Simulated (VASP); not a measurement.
Nd2Y2Cl:

```
Nd Y Cl
1.0
    -2.37989    2.37989    5.62300
     2.37989   -2.37989    5.62300
     2.37989    2.37989   -5.62300
Nd Y Cl
2 2 1
Direct
  0.37500 0.37500 0.00000
  0.62500 0.62500 0.00000
  0.75000 0.25000 0.50000
  0.25000 0.75000 0.50000
  0.00000 0.00000 0.00000
```

The cell was generated, and may not be a known phase.

```yaml
Program: VASP 6.6.1
Task: relaxation of cell and atoms
Functional: PBE
Potentials_or_basis: VASP PAW PBE potentials, release 64 (Nd_3, Y_sv, Cl), 4f in core
Cutoff: 500 eV
k_mesh: 5 × 5 × 5
Occupations: gaussian, width 0.2 eV
Spin: no spin polarisation
```

At the start: pressure 14.8 GPa; volume 25.48 Å³/atom.

Task: How do energy, volume and symmetry change on relaxing?

Result: Over 19 steps the energy falls by 1310.4 meV/atom and the volume is 33.91 Å³/atom (+33.1 %); space group I4/mmm (No. 139, to 0.1 Å) before and after.

Step by step:
```csv
step,energy change (eV),largest force (eV/Å),pressure (GPa),volume (Å³)
1,0.0000,1.9627,14.75,127.39
2,-2.4266,1.2540,2.34,175.73
3,-2.6631,1.0140,0.24,195.23
4,-2.6857,0.9142,-0.43,203.24
5,-2.9859,1.0309,-0.72,203.45
6,-4.1175,0.6635,-1.60,202.04
7,-5.2588,2.1962,-2.37,191.09
8,-5.2607,1.7819,-2.47,193.55
9,-5.4246,1.7544,-2.50,190.02
10,-5.5563,1.7923,-2.33,184.44
11,-5.5681,1.8223,-2.21,182.56
12,-5.7131,1.7449,-1.79,178.73
13,-6.0419,1.4902,-0.07,167.57
14,-5.9975,0.2799,5.63,146.65
15,-6.1532,1.1243,2.08,158.04
16,-6.3457,0.7666,1.71,160.07
17,-6.5229,0.0002,1.22,163.73
18,-6.5317,0.1680,1.14,164.71
19,-6.5522,0.0279,-0.01,169.56
```

Final structure:
```
CELL_PARAMETERS angstrom
-2.12013 2.12013 9.43073
2.12013 -2.12013 9.43073
2.12013 2.12013 -9.43073
ATOMIC_POSITIONS crystal
Nd 0.40282 0.40282 0.00000
Nd 0.59718 0.59718 0.00000
Y 0.75000 0.25000 0.50000
Y 0.25000 0.75000 0.50000
Cl 0.00000 0.00000 0.00000
```

Caveat: the volume moved by over 15 % at a fixed basis, so the end points are rough; the highest band is partly filled, so the run has too few bands; the run has no spin polarisation.

Run time: the PBE cell relaxation behind this (5 atoms in its input) took 23 min (wall time) on one MPI rank of Intel Xeon 6975P-C (Granite Rapids). Launch command: `mpirun -np 1 vasp_std > vasp.out`. The host was shared, so the time is rough.
